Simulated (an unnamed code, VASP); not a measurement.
**Two plane-wave programs on Si2W**

INCAR

```
  PREC = Accurate
  ENCUT = 600
  EDIFF = 1E-6
  ISMEAR = 0
  SIGMA = 0.05
  LREAL = F
  LASPH = T
  NELM = 80
  ALGO = Normal
  ISIF = 3
  LWAVE = F
  LCHARG = F
  GGA = PE
  IBRION = 2
  NSW = 80
  EDIFFG = -0.03
```

File KPOINTS:

```
regular mesh
0
Gamma
  8 8 8
```

File POSCAR:

```
Si2W
1.0
   -1.6069000000      1.6069000000      3.9149500000
    1.6069000000     -1.6069000000      3.9149500000
    1.6069000000      1.6069000000     -3.9149500000
Si W
2 1
Direct
    0.3347000000      0.3347000000      0.0000000000
    0.6653000000      0.6653000000      0.0000000000
    0.0000000000      0.0000000000      0.0000000000
```

Input for the unnamed code:

```yaml
crystal:
  lattice:
    - [-1.6069, 1.6069, 3.91495]
    - [1.6069, -1.6069, 3.91495]
    - [1.6069, 1.6069, -3.91495]
  atoms:
    - { symbol: Si, position: [0.3347, 0.3347, 0.0] }
    - { symbol: Si, position: [0.6653, 0.6653, 0.0] }
    - { symbol: W, position: [0.0, 0.0, 0.0] }
basis:
  ecutwfc: 420
  ecutrho_ratio: 4
kpoints:
  mp_grid: { grid: [8, 8, 8] }
hamiltonian:
  xc: pbe
scf:
  occupations: { method: gaussian, width: 0.05 }
output:
  forces: true
  stress: true
  eigenvalues: true
relax:
  f_tol: 0.03
  max_steps: 60
  cell: { stress_tol: 0.3 }
```

Alike in both runs: task relaxation of cell and atoms; functional PBE; k mesh 8 × 8 × 8; occupations gaussian, width 0.05 eV; no spin polarisation.

```csv
,VASP,unnamed code
version,VASP 6.6.1,unnamed code
potentials or method,"VASP PAW PBE potentials, release 64 (Si, W_sv)","scalar-relativistic, plane waves, PAW"
plane-wave cutoff (eV),600,420
valence electrons in the cell,22,22
```

VASP gave:

| Quantity | Value |
| --- | --- |
| gap on the k mesh at the Fermi level, each at its own relaxed structure (eV) | none |
| relaxed volume (Å³/atom) | 13.68 |
| relaxed length of the cell vector where the two differ most in proportion (Å) | 4.549 |

Which values does the unnamed code return?

gap on the k mesh at the Fermi level, each at its own relaxed structure (eV): none; relaxed volume (Å³/atom): 13.67; relaxed length of the cell vector where the two differ most in proportion (Å): 4.547.

A gap of «none» marks a metal or a gap that the smearing closes.

Spin-orbit coupling is off throughout.

Cost of the runs:

- unnamed code: 8.7 s of wall time on 1 thread of an Intel Xeon Platinum 8488C (Sapphire Rapids), started by `dft run input.yaml --threads 1 --pin off --max-ram 2560MiB --backend cpu --events-out ev --progress --plain --runs-dir out`.

Each time is that of a single run on a shared host, so it is rough. The unnamed code's time covers its whole relaxation, of 5 steps. The unnamed code was a development build. These times show the scale of the cost.
